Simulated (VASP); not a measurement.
Write the native input for VASP 6.6.1 that does the following.

- Task: single point
- Functional: HSE06
- Potentials or basis: VASP PAW PBE potentials, release 64 (Cd, S)
- Cutoff: 520 eV
- k mesh: 6 × 6 × 6
- Occupations: gaussian, width 0.01 eV
- Spin: no spin polarisation
- Dipole correction: no
- Grid for exact exchange (PRECFOCK): Normal
- Further INCAR settings: ALGO = Normal; EDIFF = 1e-07; NBANDS = 16
- Share of exact exchange: 0.25
- Screening parameter: 0.2079 1/Å

CdS:

```
CELL_PARAMETERS angstrom
0.00000 2.93921 2.88043
2.93921 0.00000 2.88043
2.93921 2.93921 0.00000
ATOMIC_POSITIONS crystal
Cd 0.00000 0.00000 0.00000
S 0.25000 0.25000 0.25000
```

This cell differs from its parent crystal: uniaxial z strain -2.0%.

One way to write it, as run:

POSCAR

```
CdS
1.0
    0.0000000000      2.9392148430      2.8804305462
    2.9392148430      0.0000000000      2.8804305462
    2.9392148430      2.9392148430      0.0000000000
Cd S
1 1
Direct
    0.0000000000      0.0000000000      0.0000000000
    0.2500000000      0.2500000000      0.2500000000
```

INCAR.step1

```
SYSTEM = CdS
ALGO = Normal ; EDIFF = 1E-5
ENCUT = 520 ; GGA = PE
ISIF = 2 ; ISMEAR = 0
KPAR = 4 ; LASPH = .TRUE.
LREAL = .FALSE. ; LWAVE = .TRUE.
NBANDS = 16 ; NELM = 100
PREC = Accurate ; SIGMA = 0.01
```

INCAR.step2

```
SYSTEM = CdS
ALGO = Normal ; EDIFF = 1E-7
ENCUT = 520 ; GGA = PE
HFSCREEN = 0.2079 ; ISIF = 2
ISMEAR = 0 ; ISTART = 1
KPAR = 4 ; LASPH = .TRUE.
LCHARG = .TRUE. ; LHFCALC = .TRUE.
LREAL = .FALSE. ; LVHAR = .TRUE.
LWAVE = .FALSE. ; NBANDS = 16
NELM = 100 ; PREC = Accurate
PRECFOCK = Normal ; SIGMA = 0.01
```

KPOINTS

```
k-points
0
G
  6 6 6
  0 0 0
```

Potentials or basis: VASP PAW PBE potentials, release 64 (Cd, S).

The run is started by

```console
$ cat potpaw_PBE.64/Cd/POTCAR potpaw_PBE.64/S/POTCAR > POTCAR
$ cp INCAR.step1 INCAR
$ mpirun -np 4 vasp_std > vasp.out
$ cp INCAR.step2 INCAR
$ mpirun -np 4 vasp_std > vasp.out
```

Results of the run:

```
Pressure               : 1.8 GPa
Band gap on the k mesh : 2.12 eV
```

Caveat: the cell differs from its parent crystal (uniaxial z strain -2.0%); the structure was generated, so it needn't be the stable form of CdS; the PAW data sets were made with another functional, which shifts forces and pressure a little.

Wall time 21 min on 4 MPI ranks on AMD EPYC 7R13 Processor (Zen 3), with other jobs on the host, peak memory 0.28 GiB a rank.
